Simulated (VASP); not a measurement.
# Si7Mo (Cmmm) in VASP: single point with PBE

Aim: the single point of Si7Mo with PBE.

Program: VASP 6.6.1. These are calculated values, not measurements. Logs are shortened: lines on timing, memory, paths and dates and some standing lists are left out, and cuts for length are marked.

## Step 1: The cell of the first run

Symmetry: Cmmm, No. 65, orthorhombic system. Conventional cell: a = 4.742 Å, b = 8.176 Å, c = 7.100 Å, α = 90.00°, β = 90.00°, γ = 90.00°. Within 3.1 Å of Si (site symmetry 2) lie 6 Si at 2.37 to 2.99 Å and 2 Mo at 2.92 Å. Si (site symmetry mm2) has 6 Si at 2.36 to 2.42 Å and 2 Mo at 2.65 Å within 3.1 Å. Si (site symmetry mmm) has 10 Si at 2.37 to 2.99 Å within 3.1 Å. Mo (site symmetry mmm) has 12 Si at 2.65 to 2.92 Å within 3.5 Å.

The cell was generated, and may not be a known phase.

## Step 2: Single point, PBE

INCAR reads:

```
SYSTEM = Si7Mo
  PREC = Accurate
  ENCUT = 500
  EDIFF = 1E-6
  ISMEAR = 0
  SIGMA = 0.2
  LREAL = .False.
  LASPH = .True.
  NELM = 120
  ALGO = Normal
  ISIF = 2
  LWAVE = .False.
  LCHARG = .False.
  GGA = PE
  NBANDS = 31
  GGA_COMPAT = .False.
```

KPOINTS reads:

```
regular mesh
0
Gamma
  4 4 2
  0 0 0
```

POSCAR reads:

```
Si7Mo
1.0
    2.3712250580     -4.0881936757      0.0000000000
    2.3712250580      4.0881936757      0.0000000000
    0.0000000000      0.0000000000      7.1002043726
Si Mo
7 1
Direct
    0.0000000000      0.5000000000      0.7581483521
    0.5000000000      0.0000000000      0.2418516479
    0.0000000000      0.5000000000      0.2418516479
    0.5000000000      0.0000000000      0.7581483521
    0.5000000000      0.5000000000      0.8339094464
    0.5000000000      0.5000000000      0.1660905536
    0.5000000000      0.5000000000      0.5000000000
    0.0000000000      0.0000000000      0.0000000000
```

Potentials or basis: VASP PAW PBE potentials, release 64 (Si, Mo_sv).

Run with:

```console
> cat potpaw_PBE.64/Si/POTCAR potpaw_PBE.64/Mo_sv/POTCAR > POTCAR
> mpirun -np 1 vasp_std > vasp.out
```

OUTCAR:

```text
SYSTEM = Si7Mo
   PREC = Accurate
   ENCUT = 500
   EDIFF = 1E-6
   ISMEAR = 0
   LREAL = .False.
   LASPH = .True.
   NELM = 120
   ISIF = 2
   GGA = PE

 ion  position               nearest neighbor table
   1  0.000  0.500  0.758-   4 2.37   4 2.37   5 2.42   5 2.42   8 2.92   8 2.92   7 2.99   7 2.99

   2  0.500  0.000  0.242-   3 2.37   3 2.37   6 2.42   6 2.42   8 2.92   8 2.92   7 2.99   7 2.99

   3  0.000  0.500  0.242-   2 2.37   2 2.37   6 2.42   6 2.42   8 2.92   8 2.92   7 2.99   7 2.99

   4  0.500  0.000  0.758-   1 2.37   1 2.37   5 2.42   5 2.42   8 2.92   8 2.92   7 2.99   7 2.99

   5  0.500  0.500  0.834-   6 2.36   7 2.37   1 2.42   4 2.42   4 2.42   1 2.42   8 2.65   8 2.65

   6  0.500  0.500  0.166-   5 2.36   7 2.37   2 2.42   3 2.42   2 2.42   3 2.42   8 2.65   8 2.65

   7  0.500  0.500  0.500-   5 2.37   6 2.37   3 2.99   4 2.99   1 2.99   2 2.99   2 2.99   4 2.99
                             1 2.99   3 2.99
   8  0.000  0.000  0.000-   5 2.65   6 2.65   5 2.65   6 2.65   1 2.92   2 2.92   1 2.92   3 2.92
                             2 2.92   4 2.92   3 2.92   4 2.92

  LATTYP: Found a base centered orthorhombic cell.
 ALAT       =     4.7424501160
 B/A-ratio  =     1.7240850513
 C/A-ratio  =     1.4971595270

  Lattice vectors:

 A1 = (   2.3712250580,  -4.0881936757,   0.0000000000)
 A2 = (   2.3712250580,   4.0881936757,   0.0000000000)
 A3 = (   0.0000000000,   0.0000000000,   7.1002043726)

Analysis of symmetry for initial positions (statically):
=====================================================================
 Subroutine PRICEL returns:
 Original cell was already a primitive cell.

 Routine SETGRP: Setting up the symmetry group for a
 base centered orthorhombic supercell.

 Subroutine GETGRP returns: Found  8 space group operations
 (whereof  8 operations were pure point group operations)
 out of a pool of  8 trial point group operations.

The static configuration has the point symmetry D_2h.

Analysis of symmetry for dynamics (positions and initial velocities):
=====================================================================
 Subroutine PRICEL returns:
 Original cell was already a primitive cell.

 Routine SETGRP: Setting up the symmetry group for a
 base centered orthorhombic supercell.

 Subroutine GETGRP returns: Found  8 space group operations
 (whereof  8 operations were pure point group operations)
 out of a pool of  8 trial point group operations.

The dynamic configuration has the point symmetry D_2h.

 Subroutine INISYM returns: Found  8 space group operations
 (whereof  8 operations are pure point group operations),
 and found     1 'primitive' translations

----------------------------------------------------------------------------------------

                                     Primitive cell

  volume of cell :     137.6591

  direct lattice vectors                    reciprocal lattice vectors
     2.371225058 -4.088193676  0.000000000     0.210861469 -0.122303403  0.000000000
     2.371225058  4.088193676  0.000000000     0.210861469  0.122303403  0.000000000
     0.000000000  0.000000000  7.100204373     0.000000000  0.000000000  0.140841016

  length of vectors
     4.726101544  4.726101544  7.100204373     0.243763578  0.243763578  0.140841016

  position of ions in fractional coordinates (direct lattice)
     0.000000000  0.500000000  0.758148352
     0.500000000  0.000000000  0.241851648
     0.000000000  0.500000000  0.241851648
     0.500000000  0.000000000  0.758148352
     0.500000000  0.500000000  0.833909446
     0.500000000  0.500000000  0.166090554
     0.500000000  0.500000000  0.500000000
     0.000000000  0.000000000  0.000000000

  ion indices of the primitive-cell ions
   primitive index   ion index
                 1           1
                 2           2
                 3           3
                 4           4
                 5           5
                 6           6
                 7           7
                 8           8

----------------------------------------------------------------------------------------

 KPOINTS: regular mesh

Automatic generation of k-mesh.
 Grid dimensions read from file:
 generate k-points for:    4    4    2

 Generating k-lattice:

  Cartesian coordinates                     Fractional coordinates (reciprocal lattice)
     0.052715367 -0.030575851  0.000000000     0.250000000  0.000000000  0.000000000
     0.052715367  0.030575851  0.000000000     0.000000000  0.250000000  0.000000000
     0.000000000  0.000000000  0.070420508     0.000000000  0.000000000  0.500000000

  Length of vectors
     0.060940894  0.060940894  0.070420508

  Shift w.r.t. Gamma in fractional coordinates (k-lattice)
     0.000000000  0.000000000  0.000000000

 Subroutine IBZKPT returns following result:
 ===========================================

 Found     14 irreducible k-points:

 Following reciprocal coordinates:
            Coordinates               Weight
  0.000000  0.000000  0.000000      1.000000
  0.250000  0.000000  0.000000      4.000000
  0.500000  0.000000  0.000000      2.000000
  0.250000  0.250000  0.000000      2.000000
  0.500000  0.250000  0.000000      4.000000
 -0.250000  0.250000  0.000000      2.000000
  0.500000  0.500000  0.000000      1.000000
  0.000000  0.000000  0.500000      1.000000
  0.250000  0.000000  0.500000      4.000000
  0.500000  0.000000  0.500000      2.000000
  0.250000  0.250000  0.500000      2.000000
  0.500000  0.250000  0.500000      4.000000
 -0.250000  0.250000  0.500000      2.000000
  0.500000  0.500000  0.500000      1.000000
   k-points           NKPTS =     14   k-points in BZ     NKDIM =     14   number of bands    NBANDS=     31
   number of dos      NEDOS =    301   number of ions     NIONS =      8
   total plane-waves  NPLWV =  69984
   dimension x,y,z NGX =    36 NGY =   36 NGZ =   54
   dimension x,y,z NGXF=    72 NGYF=   72 NGZF=  108
   ions per type =               7   1
   NGX,Y,Z   is equivalent  to a cutoff of  12.66, 12.66, 12.64 a.u.
   NGXF,Y,Z  is equivalent  to a cutoff of  25.33, 25.33, 25.29 a.u.
 SYSTEM =  Si7Mo
   PREC   = accura    normal or accurate (medium, high low for compatibility)
   ISTART =      0    job   : 0-new  1-cont  2-samecut
   ICHARG =      2    charge: 1-file 2-atom 10-const
   ISPIN  =      1    spin polarized calculation?
   LNONCOLLINEAR =      F non collinear calculations
   LSORBIT =      F    spin-orbit coupling
   LASPH  =      T    aspherical Exc in radial PAW
   ENCUT  =  500.0 eV  36.75 Ry    6.06 a.u.   8.62  8.62 12.95*2*pi/ulx,y,z
   NELM   =    120;   NELMIN=  2; NELMDL= -5     # of ELM steps
   EDIFF  = 0.1E-05   stopping-criterion for ELM
   LREAL  =      F    real-space projection
   EDIFFG = 0.1E-04   stopping-criterion for IOM
   NSW    =      0    number of steps for IOM
   IBRION =     -1    ionic relax: 0-MD 1-quasi-New 2-CG
   NFREE  =      0    steps in history (QN), initial steepest desc. (CG)
   ISIF   =      2    stress and relaxation
   ISYM   =      2    0-nonsym 1-usesym 2-fastsym
   POTIM  = 0.5000    time-step for ionic-motion
   TEBEG  =    0.0;   TEEND  =   0.0 temperature during run
   PSTRESS=    0.0 pullay stress
   NELECT =      42.0000    total number of electrons
   NUPDOWN=      -1.0000    fix difference up-down
   EMIN   =  10.00;   EMAX   =-10.00  energy-range for DOS
   EFERMI =   0.00;   METHOD = LEGACY
   ISMEAR =     0;   SIGMA  =   0.20  broadening in eV -4-tet -1-fermi 0-gaus
   EFERMI_NEDOS =   21; number of points for ismear=-14 and -15
   IALGO  =     38    algorithm
   IMIX   =      4    mixing-type and parameters
     AMIX     =   0.40;   BMIX     =  1.00
     AMIX_MAG =   1.60;   BMIX_MAG =  1.00
  volume/ion in A,a.u.               =      17.21       116.12
  Fermi-wavevector in a.u.,A,eV,Ry     =   1.102105  2.082676 16.526113  1.214635
  Thomas-Fermi vector in A             =   2.238543
   LORBIT       =      0    0 simple, 1 ext, 2 COOP (PROOUT), +10 PAW based schemes
   GGA     = PE    functional components
   LHFCALC =     F    Hartree Fock is set to
   AEXX    =    0.0000 exact exchange contribution
   IVDW    =     0    specifies the selected vdW correction
   LEPSILON=     F    determine dielectric tensor
   LRPA    =     F    only Hartree local field effects (RPA)
 non-spin polarized calculation
 Gauss-broadening in eV      SIGMA  =   0.20
  energy-cutoff  :      500.00
  volume of cell :      137.66
 maximum number of plane-waves:      3523
 NGX is ok and might be reduce to    36

 number of electron      42.0000000 magnetization

 Free energy of the ion-electron system (eV)
  ---------------------------------------------------
  ext. energy  EPLUGINS =         0.00000000
  ---------------------------------------------------
  free energy    TOTEN  =       -44.63626415 eV

  energy without entropy =      -44.56213108  energy(sigma->0) =      -44.59919761

 E-fermi :   7.9663     XC(G=0): -10.5026

 val. band max:        7.9016581417   @ k =   0.0000   0.0000   0.5000
 cond. band min:       7.9829619732   @ k =   0.0000   0.0000   0.0000
 fundamental gap:      0.0813038315
 Fermi energy:         7.9662720271

 k-point     1 :       0.0000    0.0000    0.0000
  band No.  band energies     occupation
      1     -52.9798      2.00000
      2     -27.2367      2.00000
      3     -27.0365      2.00000
      4     -26.9693      2.00000
      5      -5.2751      2.00000
      6      -3.5985      2.00000
[... 23 lines left out ...]
     30      11.4187      0.00000
     31      12.2995      0.00000

 k-point     2 :       0.2500    0.0000    0.0000
  band No.  band energies     occupation
      1     -52.9797      2.00000
      2     -27.2394      2.00000
      3     -27.0374      2.00000
      4     -26.9689      2.00000
      5      -4.8131      2.00000
      6      -3.2151      2.00000
[... 23 lines left out ...]
     30      12.0080      0.00000
     31      12.9562      0.00000

 k-point     3 :       0.5000    0.0000    0.0000
  band No.  band energies     occupation
      1     -52.9796      2.00000
      2     -27.2421      2.00000
      3     -27.0383      2.00000
      4     -26.9684      2.00000
      5      -4.0178      2.00000
      6      -2.5331      2.00000
[... 23 lines left out ...]
     30      12.1006      0.00000
     31      13.1073      0.00000

 k-point     4 :       0.2500    0.2500    0.0000
  band No.  band energies     occupation
      1     -52.9796      2.00000
      2     -27.2421      2.00000
      3     -27.0383      2.00000
      4     -26.9684      2.00000
      5      -4.0807      2.00000
      6      -2.5513      2.00000
[... 23 lines left out ...]
     30      11.6953      0.00000
     31      11.9167      0.00000

 k-point     5 :       0.5000    0.2500    0.0000
  band No.  band energies     occupation
      1     -52.9797      2.00000
      2     -27.2400      2.00000
      3     -27.0394      2.00000
      4     -26.9685      2.00000
      5      -3.9497      2.00000
      6      -2.4279      2.00000
[... 23 lines left out ...]
     30      11.9605      0.00000
     31      12.3943      0.00000
[... 202 lines left out ...]
     30      12.2449      0.00000
     31      13.1818      0.00000

 k-point    12 :       0.5000    0.2500    0.5000
  band No.  band energies     occupation
      1     -52.9797      2.00000
      2     -27.2400      2.00000
      3     -27.0394      2.00000
      4     -26.9685      2.00000
      5      -3.5550      2.00000
      6      -3.1665      2.00000
[... 23 lines left out ...]
     30      12.5127      0.00000
     31      13.5162      0.00000

 k-point    13 :      -0.2500    0.2500    0.5000
  band No.  band energies     occupation
      1     -52.9797      2.00000
      2     -27.2373      2.00000
      3     -27.0385      2.00000
      4     -26.9690      2.00000
      5      -4.4148      2.00000
      6      -3.8946      2.00000
[... 23 lines left out ...]
     30      12.3841      0.00000
     31      12.6065      0.00000

 k-point    14 :       0.5000    0.5000    0.5000
  band No.  band energies     occupation
      1     -52.9797      2.00000
      2     -27.2378      2.00000
      3     -27.0406      2.00000
      4     -26.9686      2.00000
      5      -3.1064      2.00000
      6      -2.8794      2.00000
[... 23 lines left out ...]
     30      11.5785      0.00000
     31      12.3521      0.00000

------------------------ aborting loop because EDIFF is reached ----------------------------------------

  FORCE on cell =-STRESS in cart. coord.  units (eV):
  Direction    XX          YY          ZZ          XY          YZ          ZX
  --------------------------------------------------------------------------------------
  -------------------------------------------------------------------------------------
  Total        0.0264925     -0.2286897     -0.1263724      0.0000000      0.0000000      0.0000000
  in kB        0.3083391     -2.6616566     -1.4708135      0.0000000      0.0000000      0.0000000
  external PRESSURE =      -1.2747103 kB  Pullay stress =       0.0000000 kB

 VOLUME and BASIS-vectors are now :
 -----------------------------------------------------------------------------
  energy-cutoff  :      500.00
  volume of cell :      137.66
      direct lattice vectors                 reciprocal lattice vectors
     2.371225058 -4.088193676  0.000000000     0.210861469 -0.122303403  0.000000000
     2.371225058  4.088193676  0.000000000     0.210861469  0.122303403  0.000000000
     0.000000000  0.000000000  7.100204373     0.000000000  0.000000000  0.140841016

 POSITION                                       TOTAL-FORCE (eV/Angst)
 -----------------------------------------------------------------------------------
      1.18561      2.04410      5.38301        -0.000000      0.000000     -0.012566
      1.18561     -2.04410      1.71720        -0.000000     -0.000000      0.012566
      1.18561      2.04410      1.71720         0.000000     -0.000000      0.012566
      1.18561     -2.04410      5.38301         0.000000      0.000000     -0.012566
      2.37123      0.00000      5.92093         0.000000      0.000000     -0.020355
      2.37123      0.00000      1.17928         0.000000      0.000000      0.020355
      2.37123      0.00000      3.55010         0.000000      0.000000      0.000000
      0.00000      0.00000      0.00000         0.000000      0.000000      0.000000
 -----------------------------------------------------------------------------------
    total drift:                                0.000000      0.000000     -0.000000

  FREE ENERGIE OF THE ION-ELECTRON SYSTEM (eV)
  ---------------------------------------------------
  free  energy   TOTEN  =       -44.6362641496 eV

  energy  without entropy=      -44.5621310770  energy(sigma->0) =      -44.59919761
```

Wall time 41 s (1 thread of Intel Xeon 8481C, shared host); peak memory 0.27 GiB.

Results:

```yaml
Free_energy: -44.6363 eV
Pressure: -0.1 GPa
Largest_force: 0.020 eV/Å
Band_gap_on_the_k_mesh: zero (bands 21 and 22 overlap by 0.99 eV)
```

Forces in eV/Å, atoms in the order of the input:
```
Si   0.000  0.000 -0.013
Si   0.000  0.000  0.013
Si   0.000  0.000  0.013
Si   0.000  0.000 -0.013
Si   0.000  0.000 -0.020
Si   0.000  0.000  0.020
Si   0.000  0.000  0.000
Mo   0.000  0.000  0.000
```

Stress tensor (GPa, compression positive):
```
 0.03  0.00  0.00
 0.00 -0.27  0.00
 0.00  0.00 -0.15
```

Caveat: the k points lie up to 0.44 Å⁻¹ apart, too coarse for converged energies and pressures of a metal.

The gap in the log of VASP goes by the Fermi energy; the results here count the filled bands.